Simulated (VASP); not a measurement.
Here is a VASP 6.6.1 calculation.

INCAR

```
SYSTEM = AlCo
PREC = Accurate
ENCUT = 600
EDIFF = 1E-8
ISMEAR = -1
SIGMA = 0.08
LREAL = .False.
LASPH = .True.
NELM = 100
ALGO = Normal
ISIF = 3
LWAVE = .False.
LCHARG = .True.
GGA = PS
IBRION = 6
NFREE = 2
POTIM = 0.015
NSW = 1
```

File KPOINTS:

```
regular mesh
0
Gamma
  16 16 16
  0 0 0
```

POSCAR

```
AlCo
1.0
    2.8230925728      0.0000000000      0.0000000000
    0.0000000000      2.8230925728      0.0000000000
    0.0000000000      0.0000000000      2.8230925728
Al Co
1 1
Direct
    0.0000000000      0.0000000000      0.0000000000
    0.5000000000      0.5000000000      0.5000000000
```

Potentials or basis: VASP PAW PBE potentials, release 64 (Al, Co).

Command:

```bash
$ cat potpaw_PBE.64/Al/POTCAR potpaw_PBE.64/Co/POTCAR > POTCAR
$ mpirun -np 1 vasp_std > vasp.out
```

(1) Estimate the elastic constants C11, C12, C44.

(2) Estimate the Voigt bulk modulus.

(3) What does it give for the highest phonon frequency at Γ?

Answers

(1) 306, 137, 152 GPa.

(2) 193 GPa.

(3) 341 cm⁻¹.

Caveat: the PAW data sets were made with another functional, which shifts forces and pressure a little; the run has no spin polarisation.

Timing: the PBEsol elastic-constant run behind this (2 atoms in its input) needed 17 min (wall time) on one MPI rank of AMD EPYC 9R45 (Zen 5). The host was shared with other jobs, which can slow a run.
